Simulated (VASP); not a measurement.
Ti2C: single point with r2SCAN

The system is Ti2C.

```
CELL_PARAMETERS angstrom
1.47612 0.89009 4.83792
-1.57168 0.90065 4.86655
-0.03864 -1.78689 4.85152
ATOMIC_POSITIONS crystal
Ti 0.24969 0.23622 0.26225
Ti 0.75437 0.75129 0.75479
C 0.51251 0.50619 0.49726
```

* Program: VASP 6.6.1
* Task: single point
* Functional: r2SCAN
* Potentials or basis: VASP PAW PBE potentials, release 64 (Ti_sv, C)
* Cutoff: 520 eV
* k mesh: 4 × 4 × 4
* Occupations: gaussian, width 0.1 eV
* Spin: no spin polarisation
* Dipole correction: no
* Further INCAR settings: ALGO = Normal; EDIFF = 1e-07; NBANDS = 21

- Pressure: -2.7 GPa
- Largest force: 0.861 eV/Å
- Band gap on the k mesh: zero (band 14 reaches 9.06 eV, above the bottom of band 15 at 8.54 eV)

Forces on the atoms (eV/Å):
```
Ti   0.119  0.537 -0.206
Ti  -0.120  0.057  0.829
C    0.001 -0.595 -0.623
```

Stress tensor (GPa, compression positive):
```
 1.74  0.25  1.34
 0.25 -3.86  1.15
 1.34  1.15 -5.94
```

Levels at points of the mesh, in eV from the Fermi level:
```
           k point  band 11  band 12  band 13  band 14  band 15  band 16  band 17  band 18
(0.00, 0.00, 0.00)    -2.66    -2.55    -2.54     0.52     0.64     0.96     1.86     1.98
(0.50, 0.00, 0.00)    -3.35    -2.60    -1.39    -1.29     0.20     1.67     2.41     3.07
(0.00, 0.50, 0.00)    -3.38    -2.59    -1.38    -1.22     0.04     1.70     2.52     3.05
(0.50, 0.50, 0.00)    -3.32    -2.69    -1.70    -1.28     0.75     2.55     2.91     3.16
(0.00, 0.00, 0.50)    -3.43    -2.51    -1.39    -1.31     0.12     1.74     2.57     3.02
(0.50, 0.00, 0.50)    -3.26    -2.76    -1.69    -1.16     0.65     2.60     2.89     3.18
(0.00, 0.50, 0.50)    -3.22    -2.79    -1.72    -1.20     0.95     2.61     2.89     3.13
(0.50, 0.50, 0.50)    -2.45    -2.37    -0.98    -0.16     0.84     0.99     1.76     1.90
```

Run time: 6.5 min on 1 thread of Intel(R) Xeon(R) Platinum 8488C (Sapphire Rapids), with other jobs on the host, peak memory 0.25 GiB.

Caveat: the k points lie up to 0.61 Å⁻¹ apart; the PAW data sets were made with another functional, which shifts forces and pressure a little.
